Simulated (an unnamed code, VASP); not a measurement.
MnO: VASP beside the unnamed code

File INCAR:

```
SYSTEM = MnO
PREC = Accurate
ENCUT = 520
EDIFF = 1E-7
ISMEAR = 0
SIGMA = 0.05
LREAL = .False.
LASPH = .True.
NELM = 150
ALGO = Normal
ISIF = 2
LWAVE = .False.
LCHARG = .False.
ISPIN = 2
MAGMOM = 4.7 -4.7 0 0
LORBIT = 11
LMAXMIX = 4
LDAU = .True.
LDAUTYPE = 2
LDAUL = 2 -1
LDAUU = 3.9 0
LDAUJ = 0 0
LDAUPRINT = 1
GGA = PE
NBANDS = 31
```

Contents of KPOINTS:

```
regular mesh
0
Gamma
  12 12 6
  0 0 0
```

POSCAR

```
MnO
1.0
   -0.0113479861      2.2695972285      2.2695972285
    2.2695972285     -0.0113479861      2.2695972285
    4.4577709080      4.4577709080      0.0590226902
Mn O
2 2
Direct
    0.0000000000      0.0000000000      0.0000000000
    0.0000000000      0.0000000000      0.5000000000
    0.5000000006      0.5000000006      0.2499999991
    0.4999999994      0.4999999994      0.7500000009
```

Input for the unnamed code:

```yaml
crystal:
  lattice:
    - [-0.0113479861, 2.2695972285, 2.2695972285]
    - [2.2695972285, -0.0113479861, 2.2695972285]
    - [4.457770908, 4.457770908, 0.0590226902]
  atoms:
    - { symbol: Mn, position: [0.0, 0.0, 0.0], spin: 4.7 }
    - { symbol: O, position: [0.5000000006, 0.5000000006, 0.2499999991] }
    - { symbol: Mn, position: [0.0, 0.0, 0.5], spin: -4.7 }
    - { symbol: O, position: [0.4999999994, 0.4999999994, 0.7500000009] }
basis:
  ecutwfc: 420
  ecutrho_ratio: 4
kpoints:
  mp_grid: { grid: [12, 12, 6] }
hamiltonian:
  xc: pbe
  hubbard:
    sites:
      - { species: Mn, l: d, u_eff: 3.9, starting_ns: start.occupation_matrices }
    ns_hold: { iters: 6 }
scf:
  occupations: { method: gaussian, width: 0.05 }
  lower_state_search: "off"
output:
  forces: true
  stress: true
  eigenvalues: true
  populations: true
  hubbard: { sites: [{ species: Mn, l: d }] }
magnetization:
  spin_polarized: true
```

Change from the starting cell: strain e6 = -0.01, atoms carried along.

Alike in both runs: task single point; functional PBE; k mesh 12 × 12 × 6; occupations gaussian, width 0.05 eV; collinear spin; Hubbard terms Mn d U = 3.9 eV.

|  | VASP | unnamed code |
| --- | --- | --- |
| version | VASP 6.6.1 | unnamed code |
| potentials or method | VASP PAW PBE potentials, release 64 (Mn_pv, O) | scalar-relativistic, plane waves, PAW |
| plane-wave cutoff (eV) | 520 | 420 |
| valence electrons in the cell | 38 | 42 |

The unnamed code gave:

```
gap on the k mesh at the Fermi level (eV)                     : 1.59
least direct gap on the mesh (eV)                             : 2.19
pressure (GPa)                                                : 0.0
net moment per atom (μB)                                      : 0.00
size of the moment on the site where the two differ most (μB) : 4.27
```

**Question.** Which values does VASP return?

**Answer.** gap on the k mesh at the Fermi level (eV): 1.62; least direct gap on the mesh (eV): 2.18; pressure (GPa): -1.5; net moment per atom (μB): 0.00; size of the moment on the site where the two differ most (μB): 4.58.

Site moments also hang on the region over which each program counts them. The programs project onto different local orbitals, so the same U acts differently, and such runs can settle in different states. VASP's potentials hold 38 valence electrons a cell and the unnamed code's 42, so a difference there can come from the potentials and not from the codes. The unnamed code's warnings: stability check not made.

Cost of the runs:

- unnamed code: 16 s of wall time on 4 threads of an Arm Neoverse V2, started by `dft run input.yaml --threads 4 --pin off --max-ram 7168MiB --backend cpu --events-out ev --progress --plain --runs-dir out`.

Each run was timed once on a shared host, so it is rough. A run may also have computed things that aren't shown. The unnamed code was a development build. These times show the scale of the cost.
